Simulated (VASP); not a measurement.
# NaH (P6_3/mmc) in VASP: notebook

The runs below take NaH through single point, with PBEsol, LDA, r2SCAN.

Program: VASP 6.6.1. These are calculated values, not measurements. Logs are shortened: lines on timing, memory, paths and dates and some standing lists are left out, and cuts for length are marked.

### 1 The cell of the first run

The structure is hexagonal, space group P6_3/mmc (No. 194). Conventional cell: a = 3.953 Å, b = 3.953 Å, c = 4.828 Å, α = 90.00°, β = 90.00°, γ = 120.00°. Within 3.0 Å of Na (site symmetry -6m2) lie 5 H at 2.28 to 2.41 Å. H (site symmetry -6m2) has 5 Na at 2.28 to 2.41 Å within 3.0 Å.

### 2 Single point, PBEsol

The input, INCAR:

```
  ALGO = Normal
  EDIFF = 1E-6
  ENCUT = 500
  GGA = PS
  GGA_COMPAT = F
  ISIF = 2
  ISMEAR = 0
  LASPH = T
  LCHARG = F
  LREAL = F
  LWAVE = F
  NBANDS = 16
  NELM = 120
  PREC = Accurate
  SIGMA = 0.01
```

The input, KPOINTS:

```
k-points
0
Gamma
  3 3 2
```

The input, POSCAR:

```
NaH
1.0
    3.9533072863      0.0000000000      0.0000000000
   -1.9766536431      3.4236645389      0.0000000000
    0.0000000000      0.0000000000      4.8283237758
Na H
2 2
Direct
    0.3333333333      0.6666666667      0.2500000000
    0.6666666667      0.3333333333      0.7500000000
    0.6666666667      0.3333333333      0.2500000000
    0.3333333333      0.6666666667      0.7500000000
```

Potentials or basis: VASP PAW PBE potentials, release 64 (Na_pv, H).

Command:

```console
cat potpaw_PBE.64/Na_pv/POTCAR potpaw_PBE.64/H/POTCAR > POTCAR
mpirun -np 1 vasp_std > vasp.out
```

OUTCAR:

```text
EDIFF = 1E-6
   ENCUT = 500
   GGA = PS
   ISIF = 2
   ISMEAR = 0
   LASPH = T
   LREAL = F
   NELM = 120
   PREC = Accurate

 ion  position               nearest neighbor table
   1  0.333  0.667  0.250-
   2  0.667  0.333  0.750-
   3  0.667  0.333  0.250-
   4  0.333  0.667  0.750-

  LATTYP: Found a hexagonal cell.
 ALAT       =     3.9533072863
 C/A-ratio  =     1.2213378385

  Lattice vectors:

 A1 = (   3.9533072863,   0.0000000000,   0.0000000000)
 A2 = (  -1.9766536431,   3.4236645389,   0.0000000000)
 A3 = (   0.0000000000,   0.0000000000,   4.8283237758)

Analysis of symmetry for initial positions (statically):
=====================================================================
 Subroutine PRICEL returns:
 Original cell was already a primitive cell.

 Routine SETGRP: Setting up the symmetry group for a
 hexagonal supercell.

 Subroutine GETGRP returns: Found 24 space group operations
 (whereof 12 operations were pure point group operations)
 out of a pool of 24 trial point group operations.

The static configuration has the point symmetry D_3d.
 The point group associated with its full space group is D_6h.

Analysis of symmetry for dynamics (positions and initial velocities):
=====================================================================
 Subroutine PRICEL returns:
 Original cell was already a primitive cell.

 Routine SETGRP: Setting up the symmetry group for a
 hexagonal supercell.

 Subroutine GETGRP returns: Found 24 space group operations
 (whereof 12 operations were pure point group operations)
 out of a pool of 24 trial point group operations.

The dynamic configuration has the point symmetry D_3d.
 The point group associated with its full space group is D_6h.

 Subroutine INISYM returns: Found 24 space group operations
 (whereof 12 operations are pure point group operations),
 and found     1 'primitive' translations

----------------------------------------------------------------------------------------

                                     Primitive cell

  volume of cell :      65.3504

  direct lattice vectors                    reciprocal lattice vectors
     3.953307286  0.000000000  0.000000000     0.252952763  0.146042346  0.000000000
    -1.976653643  3.423664539  0.000000000     0.000000000  0.292084691  0.000000000
     0.000000000  0.000000000  4.828323776     0.000000000  0.000000000  0.207111214

  length of vectors
     3.953307286  3.953307286  4.828323776     0.292084691  0.292084691  0.207111214

  position of ions in fractional coordinates (direct lattice)
     0.333333333  0.666666667  0.250000000
     0.666666667  0.333333333  0.750000000
     0.666666667  0.333333333  0.250000000
     0.333333333  0.666666667  0.750000000

  ion indices of the primitive-cell ions
   primitive index   ion index
                 1           1
                 2           2
                 3           3
                 4           4

----------------------------------------------------------------------------------------

 KPOINTS: k-points

Automatic generation of k-mesh.
 Grid dimensions read from file:
 generate k-points for:    3    3    2

 Generating k-lattice:

  Cartesian coordinates                     Fractional coordinates (reciprocal lattice)
     0.084317588  0.048680782  0.000000000     0.333333333  0.000000000  0.000000000
     0.000000000  0.097361564  0.000000000     0.000000000  0.333333333  0.000000000
     0.000000000  0.000000000  0.103555607     0.000000000  0.000000000  0.500000000

  Length of vectors
     0.097361564  0.097361564  0.103555607

  Shift w.r.t. Gamma in fractional coordinates (k-lattice)
     0.000000000  0.000000000  0.000000000

 Subroutine IBZKPT returns following result:
 ===========================================

 Found      6 irreducible k-points:

 Following reciprocal coordinates:
            Coordinates               Weight
  0.000000  0.000000  0.000000      1.000000
  0.333333  0.000000  0.000000      6.000000
  0.333333  0.333333  0.000000      2.000000
  0.000000  0.000000  0.500000      1.000000
  0.333333  0.000000  0.500000      6.000000
  0.333333  0.333333  0.500000      2.000000
   k-points           NKPTS =      6   k-points in BZ     NKDIM =      6   number of bands    NBANDS=     16
   number of dos      NEDOS =    301   number of ions     NIONS =      4
   total plane-waves  NPLWV =  32400
   dimension x,y,z NGX =    30 NGY =   30 NGZ =   36
   dimension x,y,z NGXF=    60 NGYF=   60 NGZF=   72
   ions per type =               2   2
   NGX,Y,Z   is equivalent  to a cutoff of  12.62, 12.62, 12.40 a.u.
   NGXF,Y,Z  is equivalent  to a cutoff of  25.23, 25.23, 24.79 a.u.
 SYSTEM =  unknown system
   PREC   = accura    normal or accurate (medium, high low for compatibility)
   ISTART =      0    job   : 0-new  1-cont  2-samecut
   ICHARG =      2    charge: 1-file 2-atom 10-const
   ISPIN  =      1    spin polarized calculation?
   LNONCOLLINEAR =      F non collinear calculations
   LSORBIT =      F    spin-orbit coupling
   LASPH  =      T    aspherical Exc in radial PAW
   ENCUT  =  500.0 eV  36.75 Ry    6.06 a.u.   7.21  7.21  8.80*2*pi/ulx,y,z
   NELM   =    120;   NELMIN=  2; NELMDL= -5     # of ELM steps
   EDIFF  = 0.1E-05   stopping-criterion for ELM
   LREAL  =      F    real-space projection
   EDIFFG = 0.1E-04   stopping-criterion for IOM
   NSW    =      0    number of steps for IOM
   IBRION =     -1    ionic relax: 0-MD 1-quasi-New 2-CG
   NFREE  =      0    steps in history (QN), initial steepest desc. (CG)
   ISIF   =      2    stress and relaxation
   ISYM   =      2    0-nonsym 1-usesym 2-fastsym
   POTIM  = 0.5000    time-step for ionic-motion
   TEBEG  =    0.0;   TEEND  =   0.0 temperature during run
   PSTRESS=    0.0 pullay stress
   NELECT =      16.0000    total number of electrons
   NUPDOWN=      -1.0000    fix difference up-down
   EMIN   =  10.00;   EMAX   =-10.00  energy-range for DOS
   EFERMI =   0.00;   METHOD = LEGACY
   ISMEAR =     0;   SIGMA  =   0.01  broadening in eV -4-tet -1-fermi 0-gaus
   EFERMI_NEDOS =   21; number of points for ismear=-14 and -15
   IALGO  =     38    algorithm
   IMIX   =      4    mixing-type and parameters
     AMIX     =   0.40;   BMIX     =  1.00
     AMIX_MAG =   1.60;   BMIX_MAG =  1.00
  volume/ion in A,a.u.               =      16.34       110.25
  Fermi-wavevector in a.u.,A,eV,Ry     =   1.024154  1.935371 14.271045  1.048892
  Thomas-Fermi vector in A             =   2.157926
   LORBIT       =      0    0 simple, 1 ext, 2 COOP (PROOUT), +10 PAW based schemes
   GGA     = PS    functional components
   LHFCALC =     F    Hartree Fock is set to
   AEXX    =    0.0000 exact exchange contribution
   IVDW    =     0    specifies the selected vdW correction
   LEPSILON=     F    determine dielectric tensor
   LRPA    =     F    only Hartree local field effects (RPA)
 non-spin polarized calculation
 Gauss-broadening in eV      SIGMA  =   0.01
  energy-cutoff  :      500.00
  volume of cell :       65.35
 maximum number of plane-waves:      1683
 NGX is ok and might be reduce to    30
   NGX = 15   NGY = 15   NGZ = 17

 number of electron      16.0000017 magnetization

 Free energy of the ion-electron system (eV)
  ---------------------------------------------------
  ext. energy  EPLUGINS =         0.00000000
  ---------------------------------------------------
  free energy    TOTEN  =       -10.02455252 eV

  energy without entropy =      -10.02455252  energy(sigma->0) =      -10.02455252

 E-fermi :  -1.3662     XC(G=0):  -7.2403

 val. band max:       -1.4151109247   @ k =   0.0000   0.0000   0.0000
 cond. band min:       1.6701425076   @ k =   0.3333   0.3333   0.0000
 fundamental gap:      3.0852534322
 Fermi energy:        -1.3662314314

 k-point     1 :       0.0000    0.0000    0.0000
  band No.  band energies     occupation
      1     -23.6214      2.00000
      2     -23.5815      2.00000
      3     -23.5815      2.00000
      4     -23.5526      2.00000
      5     -23.5526      2.00000
      6     -23.5323      2.00000
      7      -4.8453      2.00000
      8      -1.4151      2.00000
      9       3.2794      0.00000
     10       6.4292      0.00000
     11       8.7245      0.00000
     12       8.7245      0.00000
     13       9.0689      0.00000
     14       9.0689      0.00000
     15       9.1496      0.00000
     16      13.8768      0.00000

 k-point     2 :       0.3333    0.0000    0.0000
  band No.  band energies     occupation
      1     -23.6010      2.00000
      2     -23.5937      2.00000
      3     -23.5897      2.00000
      4     -23.5695      2.00000
      5     -23.5509      2.00000
      6     -23.5497      2.00000
      7      -3.7378      2.00000
      8      -1.5746      2.00000
      9       2.9840      0.00000
     10       4.5241      0.00000
     11       6.2164      0.00000
     12       6.5473      0.00000
     13       8.3384      0.00000
     14       9.8860      0.00000
     15      10.6299      0.00000
     16      11.7914      0.00000

 k-point     3 :       0.3333    0.3333    0.0000
  band No.  band energies     occupation
      1     -23.6033      2.00000
      2     -23.5821      2.00000
      3     -23.5821      2.00000
      4     -23.5746      2.00000
      5     -23.5746      2.00000
      6     -23.5541      2.00000
      7      -2.3482      2.00000
      8      -2.3482      2.00000
      9       1.6701      0.00000
     10       6.1241      0.00000
     11       6.1241      0.00000
     12       6.8562      0.00000
     13       6.8562      0.00000
     14       7.5440      0.00000
     15       7.8423      0.00000
     16      12.9312      0.00000

 k-point     4 :       0.0000    0.0000    0.5000
  band No.  band energies     occupation
      1     -23.5794      2.00000
      2     -23.5794      2.00000
      3     -23.5670      2.00000
      4     -23.5670      2.00000
      5     -23.5670      2.00000
      6     -23.5670      2.00000
      7      -3.5020      2.00000
      8      -3.5020      2.00000
      9       5.4257      0.00000
     10       5.4257      0.00000
     11       9.4983      0.00000
     12       9.4983      0.00000
     13       9.4983      0.00000
     14       9.4983      0.00000
     15      10.8837      0.00000
     16      10.8837      0.00000

 k-point     5 :       0.3333    0.0000    0.5000
  band No.  band energies     occupation
      1     -23.6115      2.00000
      2     -23.6115      2.00000
      3     -23.5702      2.00000
      4     -23.5702      2.00000
      5     -23.5475      2.00000
      6     -23.5475      2.00000
      7      -2.6548      2.00000
      8      -2.6548      2.00000
      9       3.1124      0.00000
     10       3.1124      0.00000
     11       7.3471      0.00000
     12       7.3471      0.00000
     13       7.8980      0.00000
     14       7.8980      0.00000
     15      11.7841      0.00000
     16      11.7841      0.00000

 k-point     6 :       0.3333    0.3333    0.5000
  band No.  band energies     occupation
      1     -23.6181      2.00000
      2     -23.6181      2.00000
      3     -23.5786      2.00000
      4     -23.5786      2.00000
      5     -23.5404      2.00000
      6     -23.5404      2.00000
      7      -2.0829      2.00000
      8      -2.0829      2.00000
      9       3.1600      0.00000
     10       3.1600      0.00000
     11       3.7039      0.00000
     12       3.7039      0.00000
     13      11.1908      0.00000
     14      11.1908      0.00000
     15      13.0593      0.00000
     16      13.0593      0.00000

------------------------ aborting loop because EDIFF is reached ----------------------------------------

  FORCE on cell =-STRESS in cart. coord.  units (eV):
  Direction    XX          YY          ZZ          XY          YZ          ZX
  --------------------------------------------------------------------------------------
  -------------------------------------------------------------------------------------
  Total       -0.0416677     -0.0416677     -0.0653526     -0.0000000      0.0000000      0.0000000
  in kB       -1.0215552     -1.0215552     -1.6022304     -0.0000000      0.0000000      0.0000000
  external PRESSURE =      -1.2151136 kB  Pullay stress =       0.0000000 kB

 VOLUME and BASIS-vectors are now :
 -----------------------------------------------------------------------------
  energy-cutoff  :      500.00
  volume of cell :       65.35
      direct lattice vectors                 reciprocal lattice vectors
     3.953307286  0.000000000  0.000000000     0.252952763  0.146042346  0.000000000
    -1.976653643  3.423664539  0.000000000     0.000000000  0.292084691  0.000000000
     0.000000000  0.000000000  4.828323776     0.000000000  0.000000000  0.207111214

 POSITION                                       TOTAL-FORCE (eV/Angst)
 -----------------------------------------------------------------------------------
     -0.00000      2.28244      1.20708         0.000000     -0.000000      0.000000
      1.97665      1.14122      3.62124        -0.000000      0.000000      0.000000
      1.97665      1.14122      1.20708         0.000000     -0.000000      0.000000
     -0.00000      2.28244      3.62124         0.000000      0.000000      0.000000
 -----------------------------------------------------------------------------------
    total drift:                                0.000000     -0.000000      0.000000

  FREE ENERGIE OF THE ION-ELECTRON SYSTEM (eV)
  ---------------------------------------------------
  free  energy   TOTEN  =       -10.0245525249 eV

  energy  without entropy=      -10.0245525249  energy(sigma->0) =      -10.02455252
```

Run time: 7.1 s. Hardware: 1 thread of Intel Xeon Platinum 8488C (Sapphire Rapids), shared host; peak memory 0.16 GiB.

Results:

```yaml
Free_energy: -10.0246 eV
Pressure: -0.1 GPa
Band_gap_on_the_k_mesh: 3.09 eV, indirect (least direct gap 4.02 eV)
```

Levels at points of the mesh, in eV from the valence-band top:
| k point | band 6 | band 7 | band 8 | band 9 | band 10 | band 11 |
| --- | --- | --- | --- | --- | --- | --- |
| (0.00, 0.00, 0.00) | -22.12 | -3.43 | 0.00 | 4.69 | 7.84 | 10.14 |
| (0.00, 0.00, 0.50) | -22.15 | -2.09 | -2.09 | 6.84 | 6.84 | 10.91 |

Caveat: the k points lie up to 0.65 Å⁻¹ apart; the PAW data sets were made with another functional, which shifts forces and pressure a little.

### 3 Single point, LDA

The input, INCAR:

```
PREC = Accurate
ENCUT = 500
EDIFF = 1E-6
ISMEAR = 0
SIGMA = 0.01
LREAL = False
LASPH = True
NELM = 120
ALGO = Normal
ISIF = 2
LWAVE = False
LCHARG = False
GGA = CA
NBANDS = 16
GGA_COMPAT = False
```

The input, KPOINTS:

```
regular mesh
0
Gamma
  6 6 2
```

POSCAR is that of step 2.

Potentials or basis: VASP PAW LDA potentials, release 64 (Na_pv, H).

Command:

```console
cat potpaw_LDA.64/Na_pv/POTCAR potpaw_LDA.64/H/POTCAR > POTCAR
mpirun -np 1 vasp_std > vasp.out
```

OUTCAR:

```text
PREC = Accurate
   ENCUT = 500
   EDIFF = 1E-6
   ISMEAR = 0
   LREAL = False
   LASPH = True
   NELM = 120
   ISIF = 2
   GGA = CA

 ion  position               nearest neighbor table
   1  0.333  0.667  0.250-
   2  0.667  0.333  0.750-
   3  0.667  0.333  0.250-
   4  0.333  0.667  0.750-

  LATTYP: Found a hexagonal cell.
 ALAT       =     3.9533072863
 C/A-ratio  =     1.2213378385
[... 451 lines left out ...]

  FORCE on cell =-STRESS in cart. coord.  units (eV):
  Direction    XX          YY          ZZ          XY          YZ          ZX
  --------------------------------------------------------------------------------------
  -------------------------------------------------------------------------------------
  Total       -0.5375578     -0.5375578     -0.6269951     -0.0000000     -0.0000000      0.0000000
  in kB      -13.1791567    -13.1791567    -15.3718641     -0.0000000     -0.0000000      0.0000000
  external PRESSURE =     -13.9100592 kB  Pullay stress =       0.0000000 kB

 VOLUME and BASIS-vectors are now :
 -----------------------------------------------------------------------------
  energy-cutoff  :      500.00
  volume of cell :       65.35
      direct lattice vectors                 reciprocal lattice vectors
     3.953307286  0.000000000  0.000000000     0.252952763  0.146042346  0.000000000
    -1.976653643  3.423664539  0.000000000     0.000000000  0.292084691  0.000000000
     0.000000000  0.000000000  4.828323776     0.000000000  0.000000000  0.207111214

 POSITION                                       TOTAL-FORCE (eV/Angst)
 -----------------------------------------------------------------------------------
     -0.00000      2.28244      1.20708         0.000000     -0.000000      0.000000
      1.97665      1.14122      3.62124        -0.000000      0.000000      0.000000
      1.97665      1.14122      1.20708         0.000000      0.000000      0.000000
     -0.00000      2.28244      3.62124         0.000000     -0.000000      0.000000
 -----------------------------------------------------------------------------------
    total drift:                                0.000000     -0.000000      0.000000

  FREE ENERGIE OF THE ION-ELECTRON SYSTEM (eV)
  ---------------------------------------------------
  free  energy   TOTEN  =       -10.6244734918 eV

  energy  without entropy=      -10.6244734918  energy(sigma->0) =      -10.62447349
```

OSZICAR:

```text
N       E                     dE             d eps       ncg     rms          rms(c)
DAV:   1     0.110253901615E+03    0.11025E+03   -0.82864E+03   448   0.982E+02
DAV:   2    -0.620693132881E+01   -0.11646E+03   -0.11256E+03   488   0.288E+02
DAV:   3    -0.115857695511E+02   -0.53788E+01   -0.53685E+01   640   0.666E+01
DAV:   4    -0.116531822688E+02   -0.67413E-01   -0.67411E-01   480   0.833E+00
DAV:   5    -0.116543714356E+02   -0.11892E-02   -0.11892E-02   616   0.105E+00    0.460E+00
DAV:   6    -0.108407732964E+02    0.81360E+00   -0.31587E-01   600   0.380E+00    0.209E+00
DAV:   7    -0.106172050383E+02    0.22357E+00   -0.36128E-01   560   0.270E+00    0.492E-01
DAV:   8    -0.106248138619E+02   -0.76088E-02   -0.30851E-02   464   0.153E+00    0.129E-01
DAV:   9    -0.106245019636E+02    0.31190E-03   -0.18155E-03   584   0.495E-01    0.489E-02
DAV:  10    -0.106244708417E+02    0.31122E-04   -0.19714E-04   536   0.119E-01    0.148E-02
DAV:  11    -0.106244816494E+02   -0.10808E-04   -0.39359E-05   480   0.327E-02    0.174E-02
DAV:  12    -0.106244734014E+02    0.82479E-05   -0.81278E-06   504   0.128E-02    0.208E-03
DAV:  13    -0.106244734918E+02   -0.90402E-07   -0.11232E-06   456   0.469E-03
   1 F= -.10624473E+02 E0= -.10624473E+02  d E =-.311920E-26
```

stdout:

```text
POSCAR found type information on POSCAR NaH
 POSCAR found :  2 types and       4 ions
 scaLAPACK will be used
 LDA part: xc-table for (Slater(with rela. corr.)+CA(PZ))
 , standard interpolation
 POSCAR, INCAR and KPOINTS ok, starting setup
 FFT: planning ... GRIDC
 FFT: planning ... GRID_SOFT
 FFT: planning ... GRID
 WAVECAR not read
 entering main loop
```

It took 12 s on 1 thread of Intel Xeon Platinum 8488C (Sapphire Rapids), shared host; peak memory 0.15 GiB.

What came out:

- Free energy: -10.6245 eV
- Pressure: -1.4 GPa
- Band gap on the k mesh: 2.98 eV, indirect (least direct gap 3.95 eV)

Caveat: the k points lie up to 0.65 Å⁻¹ apart.

[end of part 1 of 2]
